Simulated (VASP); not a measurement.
# TiO (Amm2) in VASP: further runs

TiO is run at these levels: r2SCAN; tasks: single point.

All numbers are computed with VASP 6.6.1; they aren't measurements. Logs are shortened: lines on timing, memory, paths and dates and some standing lists are left out, and cuts for length are marked.

### Step 1. The cell of the first run

Symmetry: Amm2, No. 38, orthorhombic system. Conventional cell: a = 3.238 Å, b = 3.031 Å, c = 5.250 Å, α = 90.00°, β = 90.00°, γ = 90.00°. Ti (site symmetry mm2) has 6 O at 2.22 to 2.48 Å within 2.9 Å. Within 2.9 Å of O (site symmetry mm2) lie 6 Ti at 2.22 to 2.48 Å.

### Step 2. Single point, r2SCAN (atom 2 (O) moved by (-0.225, +0.000) A along y and z)

The input, POSCAR:

```
TiO
1.0
    3.0309987015      0.0000000000      0.0000000000
   -1.5154993507      2.6249218743      0.0000000000
    0.0000000000      0.0000000000      3.2377000000
Ti O
1 1
Direct
    0.6666666667      0.3333333333      0.0000000000
   -0.0428584184     -0.0857168368      0.5000000000
```

The input, INCAR.step1:

```
SYSTEM = TiO
ALGO = Normal
EDIFF = 1E-5
ENCUT = 660
GGA = PE
GGA_COMPAT = .False.
ISMEAR = 0
LASPH = .True.
LCHARG = .False.
LREAL = .False.
LWAVE = .True.
NBANDS = 16
NELM = 120
PREC = Accurate
SIGMA = 0.03
```

The input, INCAR.step2:

```
SYSTEM = TiO
ALGO = Normal
EDIFF = 1E-6
ENCUT = 660
GGA_COMPAT = .False.
ISIF = 2
ISMEAR = 0
ISTART = 1
LASPH = .True.
LCHARG = .False.
LMIXTAU = .True.
LREAL = .False.
LWAVE = .False.
METAGGA = R2SCAN
NBANDS = 16
NELM = 120
PREC = Accurate
SIGMA = 0.03
```

The input, KPOINTS:

```
k-points
0
Gamma
  12 12 10
  0 0 0
```

Potentials or basis: VASP PAW PBE potentials, release 64 (Ti_sv, O).

Launch:

```
$ cat potpaw_PBE.64/Ti_sv/POTCAR potpaw_PBE.64/O/POTCAR > POTCAR
$ cp INCAR.step1 INCAR
$ mpirun -np 1 vasp_std > vasp.out
$ cp INCAR.step2 INCAR
$ mpirun -np 1 vasp_std > vasp.out
```

OUTCAR:

```text
SYSTEM = TiO
   EDIFF = 1E-6
   ENCUT = 660
   ISIF = 2
   ISMEAR = 0
   ISTART = 1
   LASPH = .True.
   LREAL = .False.
   METAGGA = R2SCAN
   NELM = 120
   PREC = Accurate

 ion  position               nearest neighbor table
   1  0.667  0.333  0.000-   2 2.22   2 2.22
   2  0.957  0.914  0.500-   1 2.22   1 2.22

  LATTYP: Found a hexagonal cell.
 ALAT       =     3.0309987015
 C/A-ratio  =     1.0681957727

  Lattice vectors:

 A1 = (   3.0309987015,   0.0000000000,   0.0000000000)
 A2 = (  -1.5154993507,   2.6249218743,   0.0000000000)
 A3 = (   0.0000000000,   0.0000000000,   3.2377000000)

Analysis of symmetry for initial positions (statically):
=====================================================================
 Subroutine PRICEL returns:
 Original cell was already a primitive cell.

 Routine SETGRP: Setting up the symmetry group for a
 hexagonal supercell.

 Subroutine GETGRP returns: Found  4 space group operations
 (whereof  4 operations were pure point group operations)
 out of a pool of 24 trial point group operations.

The static configuration has the point symmetry C_2v.

Analysis of symmetry for dynamics (positions and initial velocities):
=====================================================================
 Subroutine PRICEL returns:
 Original cell was already a primitive cell.

 Routine SETGRP: Setting up the symmetry group for a
 hexagonal supercell.

 Subroutine GETGRP returns: Found  4 space group operations
 (whereof  4 operations were pure point group operations)
 out of a pool of 24 trial point group operations.

The dynamic configuration has the point symmetry C_2v.

 Subroutine INISYM returns: Found  4 space group operations
 (whereof  4 operations are pure point group operations),
 and found     1 'primitive' translations

----------------------------------------------------------------------------------------

                                     Primitive cell

  volume of cell :      25.7596

  direct lattice vectors                    reciprocal lattice vectors
     3.030998702  0.000000000  0.000000000     0.329924259  0.190481860  0.000000000
    -1.515499351  2.624921874  0.000000000     0.000000000  0.380963719  0.000000000
     0.000000000  0.000000000  3.237700000     0.000000000  0.000000000  0.308861229

  length of vectors
     3.030998702  3.030998701  3.237700000     0.380963719  0.380963719  0.308861229

  position of ions in fractional coordinates (direct lattice)
     0.666666667  0.333333333  0.000000000
     0.957141582  0.914283163  0.500000000

  ion indices of the primitive-cell ions
   primitive index   ion index
                 1           1
                 2           2

----------------------------------------------------------------------------------------

 KPOINTS: k-points

Automatic generation of k-mesh.
 Grid dimensions read from file:
 generate k-points for:   12   12   10

 Generating k-lattice:

  Cartesian coordinates                     Fractional coordinates (reciprocal lattice)
     0.027493688  0.015873488  0.000000000     0.083333333  0.000000000  0.000000000
     0.000000000  0.031746977  0.000000000     0.000000000  0.083333333  0.000000000
     0.000000000  0.000000000  0.030886123     0.000000000  0.000000000  0.100000000

  Length of vectors
     0.031746977  0.031746977  0.030886123

  Shift w.r.t. Gamma in fractional coordinates (k-lattice)
     0.000000000  0.000000000  0.000000000

 Subroutine IBZKPT returns following result:
 ===========================================

 Found    258 irreducible k-points:

 Following reciprocal coordinates:
            Coordinates               Weight
  0.000000  0.000000  0.000000      1.000000
  0.083333  0.000000  0.000000      4.000000
  0.000000  0.083333  0.000000      2.000000
  0.166667  0.000000  0.000000      4.000000
  0.000000  0.166667  0.000000      2.000000
  0.250000  0.000000  0.000000      4.000000
[... 16 lines left out ...]
 -0.083333  0.416667  0.000000      4.000000
 -0.416667  0.333333  0.000000      4.000000
 [... further k-points ...]
   k-points           NKPTS =    258   k-points in BZ     NKDIM =    258   number of bands    NBANDS=     16
   number of dos      NEDOS =    301   number of ions     NIONS =      2
   total plane-waves  NPLWV =  21952
   dimension x,y,z NGX =    28 NGY =   28 NGZ =   28
   dimension x,y,z NGXF=    56 NGYF=   56 NGZF=   56
   ions per type =               1   1
   NGX,Y,Z   is equivalent  to a cutoff of  15.36, 15.36, 14.38 a.u.
   NGXF,Y,Z  is equivalent  to a cutoff of  30.72, 30.72, 28.75 a.u.
 SYSTEM =  TiO
   PREC   = accura    normal or accurate (medium, high low for compatibility)
   ISTART =      1    job   : 0-new  1-cont  2-samecut
   ICHARG =      0    charge: 1-file 2-atom 10-const
   ISPIN  =      1    spin polarized calculation?
   LNONCOLLINEAR =      F non collinear calculations
   LSORBIT =      F    spin-orbit coupling
   LASPH  =      T    aspherical Exc in radial PAW
   ENCUT  =  660.0 eV  48.51 Ry    6.96 a.u.   6.35  6.35  6.78*2*pi/ulx,y,z
   NELM   =    120;   NELMIN=  2; NELMDL=  0     # of ELM steps
   EDIFF  = 0.1E-05   stopping-criterion for ELM
   LREAL  =      F    real-space projection
   EDIFFG = 0.1E-04   stopping-criterion for IOM
   NSW    =      0    number of steps for IOM
   IBRION =     -1    ionic relax: 0-MD 1-quasi-New 2-CG
   NFREE  =      0    steps in history (QN), initial steepest desc. (CG)
   ISIF   =      2    stress and relaxation
   ISYM   =      2    0-nonsym 1-usesym 2-fastsym
   POTIM  = 0.5000    time-step for ionic-motion
   TEBEG  =    0.0;   TEEND  =   0.0 temperature during run
   PSTRESS=    0.0 pullay stress
   NELECT =      18.0000    total number of electrons
   NUPDOWN=      -1.0000    fix difference up-down
   EMIN   =  10.00;   EMAX   =-10.00  energy-range for DOS
   EFERMI =   0.00;   METHOD = LEGACY
   ISMEAR =     0;   SIGMA  =   0.03  broadening in eV -4-tet -1-fermi 0-gaus
   EFERMI_NEDOS =   21; number of points for ismear=-14 and -15
   IALGO  =     38    algorithm
   IMIX   =      4    mixing-type and parameters
     AMIX     =   0.40;   BMIX     =  1.00
     AMIX_MAG =   1.60;   BMIX_MAG =  1.00
  volume/ion in A,a.u.               =      12.88        86.92
  Fermi-wavevector in a.u.,A,eV,Ry     =   1.452734  2.745269 28.714224  2.110436
  Thomas-Fermi vector in A             =   2.570082
   LORBIT       =      0    0 simple, 1 ext, 2 COOP (PROOUT), +10 PAW based schemes
   METAGGA = R2SCAN    functional components
   LHFCALC =     F    Hartree Fock is set to
   AEXX    =    0.0000 exact exchange contribution
   IVDW    =     0    specifies the selected vdW correction
   LEPSILON=     F    determine dielectric tensor
   LRPA    =     F    only Hartree local field effects (RPA)
 non-spin polarized calculation
 Gauss-broadening in eV      SIGMA  =   0.03
  energy-cutoff  :      660.00
  volume of cell :       25.76
 maximum number of plane-waves:      1004
 NGX is ok and might be reduce to    28
   NGX = 13   NGY = 13   NGZ = 13

 number of electron      17.9999999 magnetization

 Free energy of the ion-electron system (eV)
  ---------------------------------------------------
  ext. energy  EPLUGINS =         0.00000000
  ---------------------------------------------------
  free energy    TOTEN  =       -23.25193207 eV

  energy without entropy =      -23.25193204  energy(sigma->0) =      -23.25193205

 E-fermi :   7.6225     XC(G=0): -11.9641

 val. band max:        7.5412805238   @ k =   0.3333   0.3333   0.0000
 cond. band min:       7.7072925282   @ k =   0.0833   0.0000   0.5000
 fundamental gap:      0.1660120044
 Fermi energy:         7.6224501316

 k-point     1 :       0.0000    0.0000    0.0000
  band No.  band energies     occupation
      1     -52.8490      2.00000
      2     -28.0745      2.00000
      3     -27.7967      2.00000
      4     -27.7952      2.00000
      5     -13.3081      2.00000
      6       2.7811      2.00000
[... 8 lines left out ...]
     15      20.6761      0.00000
     16      22.5905      0.00000

 k-point     2 :       0.0833    0.0000    0.0000
  band No.  band energies     occupation
      1     -52.8457      2.00000
      2     -28.0713      2.00000
      3     -27.8212      2.00000
      4     -27.8011      2.00000
      5     -13.2629      2.00000
      6       2.7485      2.00000
[... 8 lines left out ...]
     15      20.7025      0.00000
     16      22.5410      0.00000

 k-point     3 :       0.0000    0.0833    0.0000
  band No.  band energies     occupation
      1     -52.8457      2.00000
      2     -28.0711      2.00000
      3     -27.8207      2.00000
      4     -27.8023      2.00000
      5     -13.2588      2.00000
      6       2.7160      2.00000
[... 8 lines left out ...]
     15      20.7065      0.00000
     16      22.4925      0.00000

 k-point     4 :       0.1667    0.0000    0.0000
  band No.  band energies     occupation
      1     -52.8366      2.00000
      2     -28.0626      2.00000
      3     -27.8884      2.00000
      4     -27.8163      2.00000
      5     -13.1379      2.00000
      6       2.5202      2.00000
[... 8 lines left out ...]
     15      20.5971      0.00000
     16      21.8454      0.00000

 k-point     5 :       0.0000    0.1667    0.0000
  band No.  band energies     occupation
      1     -52.8365      2.00000
      2     -28.0617      2.00000
      3     -27.8899      2.00000
      4     -27.8173      2.00000
      5     -13.1224      2.00000
      6       2.4263      2.00000
[... 8 lines left out ...]
     15      20.7233      0.00000
     16      22.2809      0.00000

 k-point     6 :       0.2500    0.0000    0.0000
  band No.  band energies     occupation
      1     -52.8241      2.00000
      2     -28.0508      2.00000
      3     -27.9792      2.00000
      4     -27.8370      2.00000
      5     -12.9641      2.00000
      6       1.7949      2.00000
[... 8 lines left out ...]
     15      19.7047      0.00000
     16      21.4180      0.00000

 k-point     7 :       0.0000    0.2500    0.0000
  band No.  band energies     occupation
      1     -52.8240      2.00000
      2     -28.0489      2.00000
      3     -27.9833      2.00000
      4     -27.8378      2.00000
      5     -12.9318      2.00000
      6       1.6514      2.00000
[... 8 lines left out ...]
     15      20.1438      0.00000
     16      21.3503      0.00000

 k-point     8 :       0.3333    0.0000    0.0000
  band No.  band energies     occupation
      1     -52.8115      2.00000
      2     -28.0688      2.00000
      3     -28.0389      2.00000
      4     -27.8577      2.00000
      5     -12.7862      2.00000
      6       1.1809      2.00000
[... 8 lines left out ...]
     15      18.3544      0.00000
     16      21.3077      0.00000

 k-point     9 :       0.0000    0.3333    0.0000
  band No.  band energies     occupation
      1     -52.8114      2.00000
      2     -28.0754      2.00000
      3     -28.0361      2.00000
      4     -27.8583      2.00000
      5     -12.7357      2.00000
      6       0.9835      2.00000
[... 8 lines left out ...]
     15      18.7461      0.00000
     16      21.2957      0.00000
[... 172 lines left out ...]
 k-point    19 :       0.2500    0.0833    0.0000
  band No.  band energies     occupation
      1     -52.8161      2.00000
      2     -28.0427      2.00000
      3     -28.0296      2.00000
      4     -27.8584      2.00000
      5     -12.8422      2.00000
      6       1.4324      2.00000
[... 8 lines left out ...]
     15      19.1262      0.00000
     16      21.2354      0.00000

 k-point    20 :      -0.0833    0.3333    0.0000
  band No.  band energies     occupation
      1     -52.8160      2.00000
      2     -28.0411      2.00000
      3     -28.0332      2.00000
      4     -27.8590      2.00000
      5     -12.8132      2.00000
      6       1.2990      2.00000
[... 8 lines left out ...]
     15      19.4361      0.00000
     16      21.1607      0.00000

 k-point    21 :      -0.3333    0.2500    0.0000
  band No.  band energies     occupation
      1     -52.8161      2.00000
      2     -28.0436      2.00000
      3     -28.0262      2.00000
      4     -27.8594      2.00000
      5     -12.8576      2.00000
      6       1.4768      2.00000
[... 8 lines left out ...]
     15      19.0036      0.00000
     16      21.1993      0.00000

 k-point    22 :       0.3333    0.0833    0.0000
  band No.  band energies     occupation
      1     -52.8052      2.00000
      2     -28.1029      2.00000
      3     -28.0325      2.00000
      4     -27.8798      2.00000
      5     -12.6882      2.00000
      6       0.9716      2.00000
[... 8 lines left out ...]
     15      17.7650      0.00000
     16      20.9680      0.00000

 k-point    23 :      -0.0833    0.4167    0.0000
  band No.  band energies     occupation
      1     -52.8051      2.00000
      2     -28.1091      2.00000
      3     -28.0299      2.00000
      4     -27.8802      2.00000
      5     -12.6408      2.00000
      6       0.7753      2.00000
[... 8 lines left out ...]
     15      18.0614      0.00000
     16      21.0740      0.00000

 k-point    24 :      -0.4167    0.3333    0.0000
  band No.  band energies     occupation
      1     -52.8052      2.00000
      2     -28.1003      2.00000
      3     -28.0332      2.00000
      4     -27.8807      2.00000
      5     -12.6996      2.00000
      6       0.9998      2.00000
[... 8 lines left out ...]
     15      17.7259      0.00000
     16      20.9818      0.00000

 [... further k-points ...]

------------------------ aborting loop because EDIFF is reached ----------------------------------------

  FORCE on cell =-STRESS in cart. coord.  units (eV):
  Direction    XX          YY          ZZ          XY          YZ          ZX
  --------------------------------------------------------------------------------------
  -------------------------------------------------------------------------------------
  Total       -4.0261669     -5.6944790     -8.0795413     -0.0000000      0.0000000      0.0000000
  in kB     -250.4168900   -354.1814749   -502.5260182     -0.0000000      0.0000000      0.0000000
  external PRESSURE =    -369.0414611 kB  Pullay stress =       0.0000000 kB

 VOLUME and BASIS-vectors are now :
 -----------------------------------------------------------------------------
  energy-cutoff  :      660.00
  volume of cell :       25.76
      direct lattice vectors                 reciprocal lattice vectors
     3.030998702  0.000000000  0.000000000     0.329924259  0.190481860  0.000000000
    -1.515499351  2.624921874  0.000000000     0.000000000  0.380963719  0.000000000
     0.000000000  0.000000000  3.237700000     0.000000000  0.000000000  0.308861229

 POSITION                                       TOTAL-FORCE (eV/Angst)
 -----------------------------------------------------------------------------------
      1.51550      0.87497      0.00000        -0.000000     -0.394004      0.000000
      1.51550      2.39992      1.61885         0.000000      0.394004      0.000000
 -----------------------------------------------------------------------------------
    total drift:                               -0.000000      0.000062      0.000000

  FREE ENERGIE OF THE ION-ELECTRON SYSTEM (eV)
  ---------------------------------------------------
  free  energy   TOTEN  =       -23.2519320679 eV

  energy  without entropy=      -23.2519320361  energy(sigma->0) =      -23.25193205
```

Wall time 10 min (1 thread of Intel Xeon 8259CL, shared host); peak memory 0.28 GiB.

Results:

| Quantity | Value |
| --- | --- |
| Free energy | -23.2519 eV |
| Pressure | -36.9 GPa |
| Largest force | 0.394 eV/Å |
| Band gap on the k mesh | 0.17 eV (least direct gap 0.62 eV) |

Forces on the atoms (eV/Å):
```
Ti   0.000 -0.394  0.000
O    0.000  0.394  0.000
```

Stress tensor (GPa, compression positive):
```
-25.04   0.00   0.00
  0.00 -35.42   0.00
  0.00   0.00 -50.25
```

Caveat: the cell differs from its parent crystal (atom 2 (O) moved by (-0.225, +0.000) A along y and z); the stress differs along the axes, from -50 to -25 GPa; semilocal functionals underestimate gaps, and a narrow one can read as zero; the PAW data sets were made with another functional, which shifts forces and pressure a little. A k mesh can miss the band edges.

### Step 3. Single point, r2SCAN (atom 2 (O) moved by (+0.225, +0.000) A along y and z)

Changes to POSCAR since step 2:

```diff
@@ -9,2 +9,2 @@
     0.6666666667      0.3333333333      0.0000000000
-   -0.0428584184     -0.0857168368      0.5000000000
+    0.0428584184      0.0857168368      0.5000000000
```

The input, INCAR.step1:

```
PREC = Accurate
ENCUT = 660
ISMEAR = 0
SIGMA = 0.03
LREAL = F
LASPH = T
NELM = 120
NBANDS = 16
GGA = PE
ALGO = Normal
EDIFF = 1E-5
LWAVE = T
LCHARG = F
GGA_COMPAT = F
```

The input, INCAR.step2:

```
PREC = Accurate
ENCUT = 660
EDIFF = 1E-6
ISMEAR = 0
SIGMA = 0.03
LREAL = F
LASPH = T
NELM = 120
ALGO = Normal
ISIF = 2
LWAVE = F
LCHARG = F
METAGGA = R2SCAN
LMIXTAU = T
NBANDS = 16
ISTART = 1
GGA_COMPAT = F
```

The input, KPOINTS:

```
regular mesh
0
Gamma
  12 12 10
```

Potentials or basis: VASP PAW PBE potentials, release 64 (Ti_sv, O).

Launch:

```
$ cat potpaw_PBE.64/Ti_sv/POTCAR potpaw_PBE.64/O/POTCAR > POTCAR
$ cp INCAR.step1 INCAR
$ mpirun -np 1 vasp_std > vasp.out
$ cp INCAR.step2 INCAR
$ mpirun -np 1 vasp_std > vasp.out
```

Run time: 10 min. Hardware: 1 thread of Intel Xeon 8259CL, shared host; peak memory 0.28 GiB.

The run converged. Its results:

| Item | Value |
| --- | --- |
| Free energy | -23.2478 eV |
| Pressure | -37.5 GPa |
| Largest force | 0.441 eV/Å |
| Band gap on the k mesh | 0.16 eV (least direct gap 0.60 eV) |

Forces on the atoms (eV/Å):
```
Ti   0.000  0.441  0.000
O    0.000 -0.441  0.000
```

Stress tensor (GPa, compression positive):
```
-38.09   0.00   0.00
  0.00 -23.38   0.00
  0.00   0.00 -50.97
```

Levels at points of the mesh, in eV from the valence-band top:
```csv
k point,band 7,band 8,band 9,band 10,band 11,band 12
"(0.00, 0.00, 0.00)",-4.00,-3.99,-2.37,0.54,0.77,1.66
"(0.50, 0.00, 0.00)",-5.44,-4.22,-1.39,1.39,1.69,2.28
"(0.00, 0.50, 0.00)",-4.89,-4.18,-1.53,1.33,1.46,1.48
"(0.00, 0.00, 0.50)",-4.28,-3.33,-0.44,0.16,0.56,1.36
"(0.50, 0.00, 0.50)",-6.11,-4.49,-1.16,1.13,1.89,2.26
"(0.00, 0.50, 0.50)",-6.28,-5.04,-0.37,1.35,1.90,2.23
```

Caveat: the cell differs from its parent crystal (atom 2 (O) moved by (+0.225, +0.000) A along y and z); the stress differs along the axes, from -51 to -23 GPa; semilocal functionals underestimate gaps, and a narrow one can read as zero; the PAW data sets were made with another functional, which shifts forces and pressure a little. A k mesh can miss the band edges.
